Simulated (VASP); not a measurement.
# InGa3As4 (Pmm2) in VASP: a series of runs, part 2 of 2

VASP 6.6.1.

### Step 4. Single point, r2SCAN

This run uses another cell than the first one, of 24.10 Å³/atom.

Input file POSCAR:

```
InGa3As4
1.0
    4.0802416856      0.0000000000      0.0000000000
    0.0000000000      8.1749279954      0.0000000000
    0.0000000000      0.0000000000      5.7794251200
Ga As In
3 4 1
Direct
    0.0000000000      0.7582199642     -0.0001614312
    0.5000000000      0.0000000000      0.4980438961
    0.0000000000      0.2417800358     -0.0001614312
    0.5000000000      0.7627617284      0.2403125225
    0.0000000000      0.0000000000      0.7413020086
    0.5000000000      0.2372382716      0.2403125225
    0.0000000000      0.5000000000      0.7799366619
    0.5000000000      0.5000000000      0.5004152507
```

Input file INCAR.step1:

```
  ALGO = Normal
  EDIFF = 1E-4
  ENCUT = 520
  GGA = PE
  ISMEAR = -1
  LASPH = True
  LCHARG = False
  LREAL = False
  LWAVE = True
  NBANDS = 46
  NELM = 100
  PREC = Accurate
  SIGMA = 0.02
```

Input file INCAR.step2:

```
  ALGO = Normal
  EDIFF = 1E-6
  ENCUT = 520
  ISIF = 2
  ISMEAR = -1
  ISTART = 1
  LASPH = True
  LCHARG = False
  LMIXTAU = True
  LREAL = False
  LWAVE = False
  METAGGA = R2SCAN
  NBANDS = 46
  NELM = 100
  PREC = Accurate
  SIGMA = 0.02
```

Input file KPOINTS:

```
k-points
0
Gamma
  6 4 4
```

On the command line:

```sh
> cat potpaw_PBE.64/Ga_d/POTCAR potpaw_PBE.64/As/POTCAR potpaw_PBE.64/In_d/POTCAR > POTCAR
> cp INCAR.step1 INCAR
> mpirun -np 1 vasp_std > vasp.out
> cp INCAR.step2 INCAR
> mpirun -np 1 vasp_std > vasp.out
```

Wall time 12 min (1 thread of Intel Xeon 6975P-C (Granite Rapids), shared host); peak memory 0.5 GiB.

Results (log left out):

```yaml
Free_energy: -119.0954 eV
Pressure: 0.1 GPa
Largest_force: 0.006 eV/Å
Band_gap_on_the_k_mesh: 0.56 eV
```

Forces in eV/Å, atoms in the order of the input:
```
Ga   0.000 -0.002 -0.005
Ga   0.000  0.000 -0.001
Ga   0.000  0.002 -0.005
As   0.000 -0.003  0.002
As   0.000  0.000  0.006
As   0.000  0.003  0.002
As   0.000  0.000 -0.002
In   0.000  0.000  0.003
```

Levels at points of the mesh, in eV from the valence-band top:
```csv
k point,band 32,band 33,band 34,band 35,band 36,band 37,band 38,band 39,band 40,band 41
"(0.00, 0.00, 0.00)",-1.41,-1.09,-0.10,-0.05,0.00,0.56,1.68,1.95,2.68,3.27
"(0.50, 0.00, 0.00)",-2.71,-2.61,-2.57,-1.44,-1.06,1.71,1.75,1.92,2.09,2.64
"(0.00, 0.50, 0.00)",-2.12,-1.43,-1.26,-0.48,-0.12,1.96,2.18,2.19,3.00,4.03
"(0.50, 0.50, 0.00)",-2.72,-2.63,-2.56,-2.43,-2.18,2.57,2.98,3.01,3.03,3.24
"(0.00, 0.00, 0.50)",-1.54,-1.36,-1.18,-1.14,-0.79,1.12,1.27,2.25,2.36,3.31
"(0.50, 0.00, 0.50)",-3.29,-1.37,-1.18,-1.17,-0.99,1.06,1.39,4.58,4.61,4.72
"(0.00, 0.50, 0.50)",-1.63,-1.61,-1.60,-1.55,-0.89,2.22,2.24,2.38,2.86,4.20
"(0.50, 0.50, 0.50)",-3.02,-1.97,-1.95,-1.90,-1.89,3.08,3.13,3.19,3.36,4.33
```

Caveat: the PAW data sets were made with another functional, which shifts forces and pressure a little; spin-orbit coupling is left out, which moves the levels of the heavy elements.

### Step 5. Single point, PBE (23.61 Å³/atom)

This run uses another cell than the first one, of 23.61 Å³/atom.

Input file INCAR:

```
SYSTEM = InGa3As4
PREC = Accurate
ENCUT = 600
EDIFF = 1E-6
ISMEAR = -1
SIGMA = 0.02
LREAL = .False.
LASPH = .True.
NELM = 120
ALGO = Normal
ISIF = 2
LWAVE = .False.
LCHARG = .False.
GGA = PE
NBANDS = 66
GGA_COMPAT = .False.
```

Input file KPOINTS:

```
regular mesh
0
Gamma
  6 4 4
  0 0 0
```

Input file POSCAR:

```
InGa3As4
1.0
    4.0520394359      0.0000000000      0.0000000000
    0.0000000000      8.1212327713      0.0000000000
    0.0000000000      0.0000000000      5.7397648635
Ga As In
3 4 1
Direct
    0.0000000000      0.7580414007     -0.0002489526
    0.5000000000      0.0000000000      0.4980044470
    0.0000000000      0.2419585993     -0.0002489526
    0.5000000000      0.7623847093      0.2406404709
    0.0000000000      0.0000000000      0.7416947380
    0.5000000000      0.2376152907      0.2406404709
    0.0000000000      0.5000000000      0.7791784276
    0.5000000000      0.5000000000      0.5003393506
```

Potentials or basis: VASP PAW PBE potentials, release 64 (Ga_d, As_d, In_d).

On the command line:

```sh
> cat potpaw_PBE.64/Ga_d/POTCAR potpaw_PBE.64/As_d/POTCAR potpaw_PBE.64/In_d/POTCAR > POTCAR
> mpirun -np 1 vasp_std > vasp.out
```

Run time: 10 min. Hardware: 1 thread of Intel Xeon Platinum 8259CL at 2.50GHz (Skylake/Cascade Lake), shared host; peak memory 0.61 GiB.

Results (log left out):

```
Free energy            : -32.3254 eV
Pressure               : 4.1 GPa
Largest force          : 0.075 eV/Å
Band gap on the k mesh : 0.24 eV
```

Forces in eV/Å, atoms in the order of the input:
```
Ga   0.000  0.008  0.003
Ga   0.000  0.000  0.060
Ga   0.000 -0.008  0.003
As   0.000  0.010 -0.036
As   0.000  0.000 -0.029
As   0.000 -0.010 -0.036
As   0.000  0.000  0.075
In   0.000  0.000 -0.039
```

Levels at points of the mesh, in eV from the valence-band top:
| k point | band 53 | band 54 | band 55 | band 56 | band 57 | band 58 | band 59 | band 60 |
| --- | --- | --- | --- | --- | --- | --- | --- | --- |
| (0.00, 0.00, 0.00) | -1.08 | -0.10 | -0.05 | 0.00 | 0.24 | 1.37 | 1.66 | 2.39 |
| (0.50, 0.00, 0.00) | -2.59 | -2.55 | -1.42 | -1.07 | 1.39 | 1.43 | 1.62 | 1.80 |
| (0.00, 0.50, 0.00) | -1.44 | -1.29 | -0.47 | -0.12 | 1.66 | 1.90 | 1.93 | 2.66 |
| (0.50, 0.50, 0.00) | -2.62 | -2.55 | -2.42 | -2.19 | 2.30 | 2.65 | 2.71 | 2.72 |
| (0.00, 0.00, 0.50) | -1.34 | -1.17 | -1.13 | -0.80 | 0.83 | 0.98 | 1.95 | 2.06 |
| (0.50, 0.00, 0.50) | -1.35 | -1.17 | -1.16 | -0.99 | 0.77 | 1.08 | 4.29 | 4.30 |
| (0.00, 0.50, 0.50) | -1.61 | -1.58 | -1.58 | -0.91 | 1.96 | 1.97 | 2.11 | 2.56 |
| (0.50, 0.50, 0.50) | -1.97 | -1.94 | -1.89 | -1.89 | 2.78 | 2.84 | 2.91 | 3.07 |

Caveat: the cell stands under pressure; spin-orbit coupling is left out, which moves the levels of the heavy elements.

### Step 6. Single point, r2SCAN (22.65 Å³/atom)

This run uses another cell than the first one, of 22.65 Å³/atom.

Input file POSCAR:

```
InGa3As4
1.0
    3.9969480754      0.0000000000      0.0000000000
    0.0000000000      8.0080459040      0.0000000000
    0.0000000000      0.0000000000      5.6614445639
Ga As In
3 4 1
Direct
    0.0000000000      0.7582199642     -0.0001614312
    0.5000000000      0.0000000000      0.4980438961
    0.0000000000      0.2417800358     -0.0001614312
    0.5000000000      0.7627617284      0.2403125225
    0.0000000000      0.0000000000      0.7413020086
    0.5000000000      0.2372382716      0.2403125225
    0.0000000000      0.5000000000      0.7799366619
    0.5000000000      0.5000000000      0.5004152507
```

Input file INCAR.step1:

```
SYSTEM = InGa3As4
  PREC = Accurate
  ENCUT = 520
  ISMEAR = -1
  SIGMA = 0.02
  LREAL = .False.
  LASPH = .True.
  NELM = 100
  NBANDS = 46
  GGA = PE
  ALGO = Normal
  EDIFF = 1E-4
  LWAVE = .True.
  LCHARG = .False.
```

Input file INCAR.step2:

```
SYSTEM = InGa3As4
  PREC = Accurate
  ENCUT = 520
  EDIFF = 1E-6
  ISMEAR = -1
  SIGMA = 0.02
  LREAL = .False.
  LASPH = .True.
  NELM = 100
  ALGO = Normal
  ISIF = 2
  LWAVE = .False.
  LCHARG = .True.
  METAGGA = R2SCAN
  LMIXTAU = .True.
  LELF = .True.
  LVHAR = .True.
  NBANDS = 46
  ISTART = 1
```

Input file KPOINTS:

```
Automatic mesh
0
Gamma
  6 4 4
  0 0 0
```

Potentials or basis: VASP PAW PBE potentials, release 64 (Ga_d, As, In_d).

On the command line:

```sh
> cat potpaw_PBE.64/Ga_d/POTCAR potpaw_PBE.64/As/POTCAR potpaw_PBE.64/In_d/POTCAR > POTCAR
> cp INCAR.step1 INCAR
> mpirun -np 1 vasp_std > vasp.out
> cp INCAR.step2 INCAR
> mpirun -np 1 vasp_std > vasp.out
```

It took 25 min on 1 thread of Intel Xeon 8259CL, shared host; peak memory 0.47 GiB.

Results (log left out):

| Quantity | Value |
| --- | --- |
| Free energy | -118.9245 eV |
| Pressure | 4.9 GPa |
| Largest force | 0.102 eV/Å |
| Band gap on the k mesh | 1.00 eV |

Forces in eV/Å, atoms in the order of the input:
```
Ga   0.000  0.014 -0.007
Ga   0.000  0.000  0.067
Ga   0.000 -0.014 -0.007
As   0.000  0.002 -0.033
As   0.000  0.000 -0.023
As   0.000 -0.002 -0.033
As   0.000  0.000  0.102
In   0.000  0.000 -0.065
```

Levels at points of the mesh, in eV from the valence-band top:
```
           k point  band 34  band 35  band 36  band 37  band 38  band 39
(0.00, 0.00, 0.00)    -0.11    -0.05     0.00     1.00     1.58     1.94
(0.50, 0.00, 0.00)    -2.79    -1.56    -1.16     1.60     1.64     1.90
(0.00, 0.50, 0.00)    -1.39    -0.52    -0.13     1.92     2.26     2.48
(0.50, 0.50, 0.00)    -2.79    -2.64    -2.38     2.56     2.95     3.01
(0.00, 0.00, 0.50)    -1.27    -1.24    -0.87     1.29     1.42     2.22
(0.50, 0.00, 0.50)    -1.28    -1.27    -1.07     1.23     1.58     4.63
(0.00, 0.50, 0.50)    -1.71    -1.65    -0.99     2.38     2.40     2.55
(0.50, 0.50, 0.50)    -2.12    -2.07    -2.07     3.27     3.30     3.38
```

Caveat: the cell stands under pressure; the PAW data sets were made with another functional, which shifts forces and pressure a little; spin-orbit coupling is left out, which moves the levels of the heavy elements. A k mesh can miss the band edges.

### Step 7. The runs side by side

| level | potentials or basis | cell | cutoff (eV) | gap on the mesh (eV) | pressure (GPa) | largest force (eV/Å) |
| --- | --- | --- | --- | --- | --- | --- |
| PBE | VASP PAW PBE potentials, release 64 (Ga_d, As, In_d) | a = 4.177, b = 8.373, c = 5.917 Å, 8 atoms | 520 | 0.04 | -1.4 | 0.04 |
| PBE | VASP PAW PBE potentials, release 64 (Ga_d, As, In_d) | a = 4.218, b = 8.453, c = 5.974 Å, 8 atoms | 520 | 0.04 | -2.8 | 0.08 |
| r2SCAN | VASP PAW PBE potentials, release 64 (Ga_d, As, In_d) | a = 4.080, b = 8.175, c = 5.779 Å, 8 atoms | 520 | 0.56 | 0.1 | 0.01 |
| PBE | VASP PAW PBE potentials, release 64 (Ga_d, As_d, In_d) | a = 4.052, b = 8.121, c = 5.740 Å, 8 atoms | 600 | 0.24 | 4.1 | 0.07 |
| r2SCAN | VASP PAW PBE potentials, release 64 (Ga_d, As, In_d) | a = 3.997, b = 8.008, c = 5.661 Å, 8 atoms | 520 | 1.00 | 4.9 | 0.10 |

Alike in all rows: task single point; no spin polarisation; k mesh 6 × 4 × 4; smearing fermi-dirac 0.02 eV.

Caveats: spin-orbit coupling is left out, which moves the levels of the heavy elements; the PAW data sets were made with another functional, which shifts forces and pressure a little (at least some runs); the cell stands under pressure (at least some runs).

Absolute energies hang on the potentials; compare differences alone.
